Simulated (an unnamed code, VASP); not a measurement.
## Two plane-wave programs on MgSi4N2

```
Mg Si N
1.0
    -3.55119    0.00009   -0.00033
    -1.77520   -3.29659    4.49254
    -1.77529    3.31483    4.50560
Mg Si N
1 4 2
Direct
  0.99973 0.99993 0.00021
  0.32244 0.86047 0.49507
  0.67775 0.13981 0.50490
  0.32252 0.49531 0.86027
  0.67851 0.50472 0.13931
  0.49979 0.21085 0.78856
  0.49926 0.78891 0.21168
```

Change from the starting cell: cell x1, atoms moved at random (sigma 0.05 Å) and cell strained at random (1.5 %), then relaxed without symmetry.

Alike in both runs: functional PBE; k mesh 6 × 6 × 6; occupations gaussian, width 0.2 eV; no spin polarisation.

The unnamed code relaxed the structure, and its values are those at the end. VASP's run is a single point on that final structure, the one shown.

|  | VASP | unnamed code |
| --- | --- | --- |
| version | VASP 6.6.1 | unnamed code |
| potentials or method | VASP PAW PBE potentials, release 64 (Mg, Si, N) | scalar-relativistic, plane waves, PAW |
| plane-wave cutoff (eV) | 520 | 420 |
| valence electrons in the cell | 28 | 36 |

|  | VASP | unnamed code | unnamed code less VASP |
| --- | --- | --- | --- |
| gap on the k mesh at the Fermi level (eV) | none | none | - |
| pressure (GPa) | -0.2 | 0.0 | +0.20 |
| rms of the force components (eV/Å) | 0.012 | 0.009 | -0.0023 |

A gap of «none» marks a metal or a gap that the smearing closes. VASP's potentials hold 28 valence electrons a cell and the unnamed code's 36, so a difference there can come from the potentials and not from the codes.

Time and hardware:

- unnamed code: 222 s of wall time on 1 thread of an Arm Neoverse V1, started by `dft run input.yaml --threads 1 --pin off --max-ram 2560MiB --backend cpu --events-out ev --progress --plain --runs-dir out`.

Each run was timed once on a host shared with other jobs, which can slow it. The unnamed code's time covers its whole relaxation, of 6 steps. The unnamed code was a development build. These times show the scale of the cost.
